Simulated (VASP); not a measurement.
**Al5Co3Ru2: single point with PBE**

Al5Co3Ru2:

```
Al Co Ru
1.0
     2.92351    0.00000    0.00000
     0.00000    2.92351    0.00000
     0.00000    0.00000   14.57079
Al Co Ru
5 3 2
Direct
  0.00000 0.00000 0.59755
  0.00000 0.00000 0.80548
  0.00000 0.00000 0.00000
  0.00000 0.00000 0.19452
  0.00000 0.00000 0.40245
  0.50000 0.50000 0.90446
  0.50000 0.50000 0.09554
  0.50000 0.50000 0.50000
  0.50000 0.50000 0.70190
  0.50000 0.50000 0.29810
```

* Program: VASP 6.6.1
* Task: single point
* Functional: PBE
* Potentials or basis: VASP PAW PBE potentials, release 64 (Al, Co, Ru_pv)
* Cutoff: 600 eV
* k mesh: 8 × 8 × 2
* Occupations: gaussian, width 0.2 eV
* Spin: no spin polarisation

* Pressure: 0.3 GPa
* Largest force: 0.039 eV/Å
* Band gap on the k mesh: zero (bands 35 and 36 overlap by 1.78 eV)

Forces in eV/Å, atoms in the order of the input:
```
Al   0.000  0.000  0.031
Al   0.000  0.000 -0.039
Al   0.000  0.000  0.000
Al   0.000  0.000  0.039
Al   0.000  0.000 -0.031
Co   0.000  0.000  0.031
Co   0.000  0.000 -0.031
Co   0.000  0.000  0.000
Ru   0.000  0.000 -0.009
Ru   0.000  0.000  0.009
```

Stress tensor (GPa, compression positive):
```
0.38 0.00 0.00
0.00 0.38 0.00
0.00 0.00 0.02
```

Levels at points of the mesh, in eV from the Fermi level:
```
           k point  band 34  band 35  band 36  band 37  band 38  band 39
(0.00, 0.00, 0.00)    -0.25     0.49     0.50     0.92     1.21     2.66
(0.50, 0.00, 0.00)    -0.69    -0.27    -0.01     0.15     0.23     0.29
(0.50, 0.50, 0.00)     0.50     0.50     1.86     1.86     2.39     2.62
(0.00, 0.00, 0.50)    -0.34     0.49     0.50     0.91     1.37     2.11
(0.50, 0.00, 0.50)    -0.80    -0.19    -0.06     0.12     0.25     0.29
(0.50, 0.50, 0.50)     1.30     1.30     1.77     1.77     1.86     1.86
```

Wall time 6.1 min on 1 thread of Oxide Virtual Turin-like Processor, with other jobs on the host, peak memory 0.33 GiB.

Caveat: the run has no spin polarisation. Spin polarisation is off, so any magnetic state and its effect on volume and gap are missing.
